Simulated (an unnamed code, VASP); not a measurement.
# MnO2 in VASP and in the unnamed code

INCAR

```
PREC = Accurate
ENCUT = 520
EDIFF = 1E-7
ISMEAR = -1
SIGMA = 0.05
LREAL = F
LASPH = T
NELM = 150
ALGO = Normal
ISIF = 2
LWAVE = F
LCHARG = F
ISPIN = 2
MAGMOM = 4 0 0
LORBIT = 11
LMAXMIX = 4
GGA = CA
NBANDS = 24
```

File KPOINTS:

```
Automatic mesh
0
Gamma
  11 11 6
```

Contents of POSCAR:

```
MnO2
1.0
    2.8941690462      0.0000000000      0.0000000000
   -1.4470845231      2.5064239170      0.0000000000
    0.0000000000      0.0000000000      4.6619253983
Mn O
1 2
Direct
    0.0000000000      0.0000000000      0.5000000000
    0.3333333333      0.6666666667      0.7062925700
    0.6666666667      0.3333333333      0.2937074300
```

The input input.yaml:

```yaml
crystal:
  lattice:
    - [2.8941690462, 0.0, 0.0]
    - [-1.4470845231, 2.506423917, 0.0]
    - [0.0, 0.0, 4.6619253983]
  atoms:
    - { symbol: Mn, position: [0.0, 0.0, 0.5], spin: 4.0 }
    - { symbol: O, position: [0.3333333333, 0.6666666667, 0.70629257] }
    - { symbol: O, position: [0.6666666667, 0.3333333333, 0.29370743] }
kpoints:
  mp_grid: { grid: [11, 11, 6] }
scf:
  occupations: { method: fermi_dirac, width: 0.05 }
hamiltonian:
  xc: lda
  pseudopotentials: { kind: all_electron, lapw: { basis_error: 0.002 } }
magnetization:
  spin_polarized: true
output:
  forces: true
  stress: true
  eigenvalues: true
```

Change from the starting cell: volume scaled by 1.04.

Alike in both runs: task single point; functional LDA; k mesh 11 × 11 × 6; occupations fermi-dirac, width 0.05 eV; collinear spin.

|  | VASP | unnamed code |
| --- | --- | --- |
| version | VASP 6.6.1 | unnamed code |
| potentials or method | VASP PAW LDA potentials, release 64 (Mn_pv, O), cutoff 520 eV | all-electron LAPW, scalar-relativistic |

|  | VASP | unnamed code | unnamed code less VASP |
| --- | --- | --- | --- |
| gap on the k mesh at the Fermi level (eV) | 0.45 | 0.59 | +0.135 |
| least direct gap on the mesh (eV) | 0.50 | 0.64 | +0.140 |
| pressure (GPa) | -14.6 | -15.2 | -0.63 |
| traceless stress, the component that is largest in VASP (GPa) | 4.15 | 4.40 | +0.257 |
| rms of the force components (eV/Å) | 0.461 | 0.492 | +0.0314 |
| net moment per atom (μB) | 1.00 | 1.00 | 0.000 |
| size of the moment on the site where the two differ most (μB) | 2.82 | 2.75 | -0.074 |

LDA's correlation is that of Perdew and Zunger in VASP and of Perdew and Wang (1992) in the unnamed code. Site moments also hang on the region over which each program counts them. Atom by atom the forces differ by 0.031 eV/Å (rms over components). The unnamed code ran all-electron here, and VASP with PAW potentials.

Cost of the runs:

- unnamed code: 14 s of wall time on 4 threads of an Arm Neoverse V2, started by `dft run input.yaml --threads 4 --pin off --max-ram 12288MiB --backend cpu --events-out ev --progress --plain --runs-dir out`.

Each time is that of a single run on a shared host, so it is rough. A time includes anything else that the run computed. The unnamed code was a development build. These times show the scale of the cost.
